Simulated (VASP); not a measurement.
Write the native input for VASP 6.6.1 that does the following.

| Item | Value |
| --- | --- |
| Task | single point |
| Functional | PBEsol |
| Potentials or basis | VASP PAW PBE potentials, release 64 (Cu) |
| Cutoff | 520 eV |
| k mesh | 24 × 24 × 2 |
| Occupations | gaussian, width 0.15 eV |
| Spin | no spin polarisation |
| Dipole correction | no |
| Further INCAR settings | ALGO = Fast; EDIFF = 1e-06; NBANDS = 42 |

The structure of Cu lies in POSCAR:

```
Cu
1.0
    2.2951251521      0.0000000000      0.0000000000
   -1.1475625760      1.9876366866      0.0000000000
    0.0000000000      0.0000000000     25.5522372222
Cu
6
Direct
    0.0000000000      0.0000000000      0.3738265934
    0.6666666667      0.3333333333      0.2899969346
    0.3333333333      0.6666666667      0.4579262698
    0.0000000000      0.0000000000      0.6261734066
    0.6666666667      0.3333333333      0.5420737302
    0.3333333333      0.6666666667      0.7100030654
```

This cell differs from its parent crystal: strain -0.080 along x and y, +0.040 along z.

These files were run (other wordings do the same):

INCAR

```
PREC = Accurate
ENCUT = 520
EDIFF = 1E-6
ISMEAR = 0
SIGMA = 0.15
LREAL = F
LASPH = T
NELM = 100
ALGO = Fast
ISIF = 2
LWAVE = F
LCHARG = F
GGA = PS
NBANDS = 42
```

KPOINTS

```
Automatic mesh
0
Gamma
  24 24 2
```

Potentials or basis: VASP PAW PBE potentials, release 64 (Cu).

Command:

```bash
$ cat potpaw_PBE.64/Cu/POTCAR > POTCAR
$ mpirun -np 1 vasp_std > vasp.out
```

It gave:

* Largest force: 0.270 eV/Å
* Band gap on the k mesh: zero (bands 33 and 34 overlap by 6.69 eV)

Caveat: the cell differs from its parent crystal (strain -0.080 along x and y, +0.040 along z); there is no dipole correction, which matters where the two faces differ; the PAW data sets were made with another functional, which shifts forces and pressure a little.

It used 750 s of CPU time on 1 thread of Intel Xeon 8259CL, on a shared host.
